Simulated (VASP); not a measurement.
Set up this calculation in VASP 6.6.1, as the native input.

```
Task                   : single point
Functional             : PBE
Potentials or basis    : VASP PAW PBE potentials, release 64 (Si, N, Al)
Cutoff                 : 520 eV
k mesh                 : 1 × 1 × 1
Occupations            : fermi-dirac, width 0.01 eV
Spin                   : collinear spin
Starting moments       : [0.02, 0.0, 0.02, 0.0, 0.0, 0.0, 0.02, 0.02, 0.05, 0.0, 0.0, 0.0, 0.0, 0.0, 0.03, 0.01, 0.01, 0.0, 0.0, 0.0, 0.0, 0.0, 0.03, 0.0, 0.0, 0.0, 0.02, 0.0, 0.03] μB
Fixed moment           : 1 μB
Dipole correction      : no
Further INCAR settings : ALGO = Normal; EDIFF = 1e-06; NBANDS = 90
```

The structure of AlSi12N16 (a cell with a defect) lies in POSCAR:

```
AlSi12N16
1.0
    7.6633883341      0.0000000029      0.0000000000
   -3.8316941696      6.6366889750      0.0000000000
    0.0000000000      0.0000000000      5.8522780000
Si N Al
12 16 1
Direct
    0.2255786773      0.8177464327      0.3836400722
    0.4069739777      0.2280106925      0.1206512847
    0.8097646475      0.5784134682      0.1205865804
    0.1752260480      0.4030170187      0.3707096556
    0.5880216431      0.7659214430      0.3738357974
    0.7752575308      0.1705954477      0.1206326416
    0.2256653377      0.8178590879      0.8577983713
    0.4175904153      0.2408146150      0.6206304462
    0.8430178273      0.6105578686      0.6206091793
    0.1752691638      0.4030601751      0.8706314438
    0.5880393264      0.7659558181      0.8674708755
    0.7707713558      0.1737541906      0.6206544381
    0.3290362574      0.6630614568      0.3776182419
    0.6641077100      0.3229814733      0.1206286684
    0.9615154170      0.7008381506      0.3521910440
    0.2872504492      0.9608528313      0.1206854686
    0.6511623767      0.6893566216      0.1206478482
    0.3387949217      0.3034172825      0.3682348330
    0.0325647187      0.3603552284      0.1206619078
    0.6961520008      0.0304172132      0.3704570171
    0.3290608194      0.6631064010      0.8636488851
    0.6823025543      0.3452759547      0.6205531395
    0.9615580254      0.7004557652      0.8889368556
    0.3023035755      0.9759284857      0.6206611629
    0.6729074739      0.7069294295      0.6206721759
    0.3388770805      0.3034894614      0.8730430164
    0.0350749874      0.3107428742      0.6206993654
    0.6960425109      0.0304493274      0.8708349637
   -0.0013139068     -0.0455180348      0.1209170609
```

These files were run (other wordings do the same):

INCAR

```
ALGO = Normal
EDIFF = 1E-6
ENCUT = 520
GGA = PE
GGA_COMPAT = False
ISIF = 2
ISMEAR = -1
ISPIN = 2
LASPH = True
LCHARG = True
LELF = True
LORBIT = 11
LREAL = False
LVHAR = True
LWAVE = False
MAGMOM = 0.02 0 0.02 0 0 0 0.02 0.02 0.05 0 0 0 0 0 0.03 0.01 0.01 0 0 0 0 0 0.03 0 0 0 0.02 0 0.03
NBANDS = 90
NELM = 200
NUPDOWN = 1.0
PREC = Accurate
SIGMA = 0.01
```

KPOINTS

```
k-points
0
Gamma
  1 1 1
```

Potentials or basis: VASP PAW PBE potentials, release 64 (Si, N, Al).

Launch:

```console
$ cat potpaw_PBE.64/Si/POTCAR potpaw_PBE.64/N/POTCAR potpaw_PBE.64/Al/POTCAR > POTCAR
$ mpirun -np 1 vasp_gam > vasp.out
```

It gave:

```
Pressure                                              : 4.7 GPa
Largest force                                         : 0.032 eV/Å
Net moment                                            : 1.00 μB per cell
Site moments                                          : Si +0.03, +0.00, +0.04, +0.08 (each value once); N -0.00, +0.03, +0.01, +0.00 (each value once); Al +0.03 μB
Valence electrons inside the program's atomic spheres : Si 1.60, 1.64, 1.67, 1.61, 1.63, 1.59 (each value once); N 3.97, 3.98, 3.94, 3.91, 3.93, 3.92 (each value once); Al 0.82
```

Caveat: the k points lie up to 1.07 Å⁻¹ apart; the total moment is fixed, so each spin has its own Fermi level.

Run time: 2.4 min on 1 thread of Intel(R) Xeon(R) Platinum 8259CL CPU @ 2.50GHz (Skylake/Cascade Lake), on a shared host, peak memory 0.53 GiB.
